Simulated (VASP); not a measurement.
# ZrC (Fm-3m) in VASP: relaxation of cell and atoms with PBE+D3(BJ)

Aim: the relaxation of cell and atoms of ZrC with PBE+D3(BJ).

All numbers are computed with VASP 6.6.1; they aren't measurements. Logs are shortened: lines on timing, memory, paths and dates and some standing lists are left out, and cuts for length are marked.

**1. The cell of the first run**

Symmetry: Fm-3m, No. 225, cubic system. Conventional cell: a = 4.700 Å, b = 4.700 Å, c = 4.700 Å, α = 90.00°, β = 90.00°, γ = 90.00°. Zr (site symmetry m-3m) has 6 C at 2.35 Å within 3.1 Å. Within 3.1 Å of C (site symmetry m-3m) lie 6 Zr at 2.35 Å.

**2. Relaxation of cell and atoms, PBE+D3(BJ)**

INCAR reads:

```
ALGO     = Normal         # electronic algorithm
EDIFF    = 1E-7           # SCF threshold, eV
EDIFFG   = -0.002         # ionic threshold
ENCUT    = 600            # plane-wave cutoff, eV
GGA      = PE             # functional
GGA_COMPAT= False        
IBRION   = 2              # ionic algorithm
ISIF     = 3              # what is computed and relaxed
ISMEAR   = 0              # smearing method
IVDW     = 12             # dispersion correction
LASPH    = True           # aspherical terms in the spheres
LCHARG   = False          # write CHGCAR
LREAL    = False          # projectors in reciprocal space
LWAVE    = False          # write WAVECAR
NELM     = 120            # most SCF steps
NELMIN   = 4            
NSW      = 100            # ionic steps
PREC     = Accurate       # precision mode
SIGMA    = 0.1            # smearing width, eV
```

KPOINTS reads:

```
k-points
0
Gamma
  16 16 16
```

POSCAR reads:

```
ZrC
1.0
    0.0000000000      2.3502110000      2.3502110000
    2.3502110000      0.0000000000      2.3502110000
    2.3502110000      2.3502110000      0.0000000000
Zr C
1 1
Direct
    0.5000000000      0.5000000000      0.5000000000
    0.0000000000      0.0000000000      0.0000000000
```

Potentials or basis: VASP PAW PBE potentials, release 64 (Zr_sv, C).

On the command line:

```console
cat potpaw_PBE.64/Zr_sv/POTCAR potpaw_PBE.64/C/POTCAR > POTCAR
mpirun -np 1 vasp_std > vasp.out
```

OUTCAR:

```text
EDIFF = 1E-7
   EDIFFG = -0.002
   ENCUT = 600
   GGA = PE
   IBRION = 2
   ISIF = 3
   ISMEAR = 0
   IVDW = 12
   LASPH = True
   LREAL = False
   NELM = 120
   NELMIN = 4
   NSW = 100
   PREC = Accurate
 IVDW          = 12

 ion  position               nearest neighbor table
   1  0.500  0.500  0.500-   2 2.35   2 2.35   2 2.35   2 2.35   2 2.35   2 2.35
   2  0.000  0.000  0.000-   1 2.35   1 2.35   1 2.35   1 2.35   1 2.35   1 2.35

  LATTYP: Found a face centered cubic cell.
 ALAT       =     4.7004220000

  Lattice vectors:

 A1 = (   0.0000000000,   2.3502110000,   2.3502110000)
 A2 = (   2.3502110000,   0.0000000000,   2.3502110000)
 A3 = (   2.3502110000,   2.3502110000,   0.0000000000)

Analysis of symmetry for initial positions (statically):
=====================================================================
 Subroutine PRICEL returns:
 Original cell was already a primitive cell.

 Routine SETGRP: Setting up the symmetry group for a
 face centered cubic supercell.

 Subroutine GETGRP returns: Found 48 space group operations
 (whereof 48 operations were pure point group operations)
 out of a pool of 48 trial point group operations.

The static configuration has the point symmetry O_h .

Analysis of symmetry for dynamics (positions and initial velocities):
=====================================================================
 Subroutine PRICEL returns:
 Original cell was already a primitive cell.

 Routine SETGRP: Setting up the symmetry group for a
 face centered cubic supercell.

 Subroutine GETGRP returns: Found 48 space group operations
 (whereof 48 operations were pure point group operations)
 out of a pool of 48 trial point group operations.

The dynamic configuration has the point symmetry O_h .

 Subroutine INISYM returns: Found 48 space group operations
 (whereof 48 operations are pure point group operations),
 and found     1 'primitive' translations

----------------------------------------------------------------------------------------

                                     Primitive cell

  volume of cell :      25.9627

  direct lattice vectors                    reciprocal lattice vectors
     0.000000000  2.350211000  2.350211000    -0.212746855  0.212746855  0.212746855
     2.350211000  0.000000000  2.350211000     0.212746855 -0.212746855  0.212746855
     2.350211000  2.350211000  0.000000000     0.212746855  0.212746855 -0.212746855

  length of vectors
     3.323700271  3.323700271  3.323700271     0.368488363  0.368488363  0.368488363

  position of ions in fractional coordinates (direct lattice)
     0.500000000  0.500000000  0.500000000
     0.000000000  0.000000000  0.000000000

  ion indices of the primitive-cell ions
   primitive index   ion index
                 1           1
                 2           2

----------------------------------------------------------------------------------------

 KPOINTS: k-points

Automatic generation of k-mesh.
 Grid dimensions read from file:
 generate k-points for:   16   16   16

 Generating k-lattice:

  Cartesian coordinates                     Fractional coordinates (reciprocal lattice)
    -0.013296678  0.013296678  0.013296678     0.062500000  0.000000000  0.000000000
     0.013296678 -0.013296678  0.013296678     0.000000000  0.062500000  0.000000000
     0.013296678  0.013296678 -0.013296678     0.000000000  0.000000000  0.062500000

  Length of vectors
     0.023030523  0.023030523  0.023030523

  Shift w.r.t. Gamma in fractional coordinates (k-lattice)
     0.000000000  0.000000000  0.000000000

 Subroutine IBZKPT returns following result:
 ===========================================

 Found    145 irreducible k-points:

 Following reciprocal coordinates:
            Coordinates               Weight
  0.000000  0.000000  0.000000      1.000000
  0.062500  0.000000  0.000000      8.000000
  0.125000  0.000000  0.000000      8.000000
  0.187500  0.000000  0.000000      8.000000
  0.250000  0.000000  0.000000      8.000000
  0.312500  0.000000  0.000000      8.000000
[... 16 lines left out ...]
 -0.125000  0.062500  0.000000     24.000000
 -0.062500  0.062500  0.000000     12.000000
 [... further k-points ...]
   k-points           NKPTS =    145   k-points in BZ     NKDIM =    145   number of bands    NBANDS=     12
   number of dos      NEDOS =    301   number of ions     NIONS =      2
   total plane-waves  NPLWV =  21952
   dimension x,y,z NGX =    28 NGY =   28 NGZ =   28
   dimension x,y,z NGXF=    56 NGYF=   56 NGZF=   56
   ions per type =               1   1
   NGX,Y,Z   is equivalent  to a cutoff of  14.01, 14.01, 14.01 a.u.
   NGXF,Y,Z  is equivalent  to a cutoff of  28.01, 28.01, 28.01 a.u.
 SYSTEM =  unknown system
   PREC   = accura    normal or accurate (medium, high low for compatibility)
   ISTART =      0    job   : 0-new  1-cont  2-samecut
   ICHARG =      2    charge: 1-file 2-atom 10-const
   ISPIN  =      1    spin polarized calculation?
   LNONCOLLINEAR =      F non collinear calculations
   LSORBIT =      F    spin-orbit coupling
   LASPH  =      T    aspherical Exc in radial PAW
   ENCUT  =  600.0 eV  44.10 Ry    6.64 a.u.   6.64  6.64  6.64*2*pi/ulx,y,z
   NELM   =    120;   NELMIN=  4; NELMDL= -5     # of ELM steps
   EDIFF  = 0.1E-06   stopping-criterion for ELM
   LREAL  =      F    real-space projection
   EDIFFG = -.2E-02   stopping-criterion for IOM
   NSW    =    100    number of steps for IOM
   IBRION =      2    ionic relax: 0-MD 1-quasi-New 2-CG
   NFREE  =      1    steps in history (QN), initial steepest desc. (CG)
   ISIF   =      3    stress and relaxation
   ISYM   =      2    0-nonsym 1-usesym 2-fastsym
   POTIM  = 0.5000    time-step for ionic-motion
   TEBEG  =    0.0;   TEEND  =   0.0 temperature during run
   PSTRESS=    0.0 pullay stress
   NELECT =      16.0000    total number of electrons
   NUPDOWN=      -1.0000    fix difference up-down
   EMIN   =  10.00;   EMAX   =-10.00  energy-range for DOS
   EFERMI =   0.00;   METHOD = LEGACY
   ISMEAR =     0;   SIGMA  =   0.10  broadening in eV -4-tet -1-fermi 0-gaus
   EFERMI_NEDOS =   21; number of points for ismear=-14 and -15
   IALGO  =     38    algorithm
   IMIX   =      4    mixing-type and parameters
     AMIX     =   0.40;   BMIX     =  1.00
     AMIX_MAG =   1.60;   BMIX_MAG =  1.00
  volume/ion in A,a.u.               =      12.98        87.60
  Fermi-wavevector in a.u.,A,eV,Ry     =   1.393150  2.632672 26.407109  1.940868
  Thomas-Fermi vector in A             =   2.516824
   LORBIT       =      0    0 simple, 1 ext, 2 COOP (PROOUT), +10 PAW based schemes
   GGA     = PE    functional components
   LHFCALC =     F    Hartree Fock is set to
   AEXX    =    0.0000 exact exchange contribution
   IVDW    =    12    specifies the selected vdW correction
   LEPSILON=     F    determine dielectric tensor
   LRPA    =     F    only Hartree local field effects (RPA)
 conjugate gradient relaxation of ions
 non-spin polarized calculation
 Gauss-broadening in eV      SIGMA  =   0.10
  energy-cutoff  :      600.00
  volume of cell :       25.96
 maximum number of plane-waves:       893
   NGX = 13   NGY = 13   NGZ = 13

--------------------------------------- Ionic step        1  -------------------------------------------

 number of electron      16.0000000 magnetization

 Free energy of the ion-electron system (eV)
  ---------------------------------------------------
  ext. energy  EPLUGINS =         0.00000000
  ---------------------------------------------------
  free energy    TOTEN  =       -19.46232472 eV

  energy without entropy =      -19.46041529  energy(sigma->0) =      -19.46137001

------------------------ aborting loop because EDIFF is reached ----------------------------------------

 Edisp (eV)   -0.79939

 E8    (eV) :    -0.3697

  FORCE on cell =-STRESS in cart. coord.  units (eV):
  Direction    XX          YY          ZZ          XY          YZ          ZX
  --------------------------------------------------------------------------------------
  -------------------------------------------------------------------------------------
  Total      -0.61541    -0.61541    -0.61541    -0.00000     0.00000     0.00000
  in kB     -37.97732   -37.97732   -37.97732    -0.00000     0.00000     0.00000
  external pressure =      -37.98 kB  Pullay stress =        0.00 kB
[... 21 lines left out ...]
  energy  without entropy=      -20.2598048276  energy(sigma->0) =      -20.26075954

--------------------------------------- Ionic step        2  -------------------------------------------

 number of electron      16.0000000 magnetization

 E-fermi :  10.1265     XC(G=0): -12.3567

 val. band max:       10.1039998018   @ k =   0.3750   0.3125   0.0000
 cond. band min:      10.1767397383   @ k =   0.4375   0.4375   0.0000
 fundamental gap:      0.0727399365
 Fermi energy:        10.1264683284

 k-point     1 :       0.0000    0.0000    0.0000
  band No.  band energies     occupation
      1     -37.7956      2.00000
      2     -15.4735      2.00000
      3     -15.4735      2.00000
      4     -15.4735      2.00000
      5      -1.3249      2.00000
      6      11.0822      0.00000
      7      11.0822      0.00000
      8      11.0822      0.00000
      9      11.2461      0.00000
     10      11.2461      0.00000
     11      11.2461      0.00000
     12      13.0813      0.00000
[... 382 lines left out ...]
  energy  without entropy=      -20.2506929438  energy(sigma->0) =      -20.25151419

--------------------------------------- Ionic step        3  -------------------------------------------

 number of electron      16.0000000 magnetization

 Free energy of the ion-electron system (eV)
  ---------------------------------------------------
  ext. energy  EPLUGINS =         0.00000000
  ---------------------------------------------------
  free energy    TOTEN  =       -19.45340884 eV

  energy without entropy =      -19.45159560  energy(sigma->0) =      -19.45250222

 E-fermi :   9.7961     XC(G=0): -12.2168

 val. band max:        9.7803717026   @ k =   0.3125   0.2500   0.0000
 cond. band min:       9.8188733596   @ k =   0.4375   0.4375   0.0000
 fundamental gap:      0.0385016570
 Fermi energy:         9.7960914026

 k-point     1 :       0.0000    0.0000    0.0000
  band No.  band energies     occupation
      1     -38.2323      2.00000
      2     -15.9316      2.00000
      3     -15.9316      2.00000
      4     -15.9316      2.00000
      5      -1.5586      2.00000
      6      10.7459      0.00000
      7      10.7459      0.00000
      8      10.7459      0.00000
      9      10.9080      0.00000
     10      10.9080      0.00000
     11      10.9080      0.00000
     12      12.6695      0.00000
[... 378 lines left out ...]
  FREE ENERGIE OF THE ION-ELECTRON SYSTEM (eV)
  ---------------------------------------------------
  free  energy   TOTEN  =       -20.2669839073 eV

  energy  without entropy=      -20.2651706702  energy(sigma->0) =      -20.26607729

 reached required accuracy - stopping structural energy minimisation
```

Wall time 5 min (1 thread of Intel Xeon 8481C, shared host); peak memory 0.22 GiB.

Results:

```yaml
Free_energy: -20.2670 eV
Relaxed_volume: 12.76 Å³/atom
Relaxed_cell: a = 3.305 Å, b = 3.305 Å, c = 3.305 Å, α = 60.00°, β = 60.00°, γ = 60.00°
Space_group_after_relaxing_to_0.1_Å: Fm-3m (No. 225)
Energy_gained_by_relaxing: 2.6 meV/atom
Ionic_steps: 3
Pressure_after_relaxing: 0.0 GPa
Band_gap_on_the_k_mesh: zero (bands 8 and 9 overlap by 1.31 eV)
Dispersion_energy_per_atom: -0.407 eV
```

The path:
| step | energy change (eV) | largest force (eV/Å) | pressure (GPa) | volume (Å³) |
| --- | --- | --- | --- | --- |
| 1 | 0.0000 | 0.0000 | -3.80 | 25.96 |
| 2 | 0.0094 | 0.0000 | 6.85 | 24.82 |
| 3 | -0.0053 | 0.0000 | -0.02 | 25.53 |

Final structure:
```xyz
2
Lattice="0.0000 2.3370 2.3370 2.3370 0.0000 2.3370 2.3370 2.3370 0.0000" Properties=species:S:1:pos:R:3 pbc="T T T"
Zr    2.3370    2.3370    2.3370
C     0.0000    0.0000    0.0000
```

The gap in the log of VASP goes by the Fermi energy; the results here count the filled bands.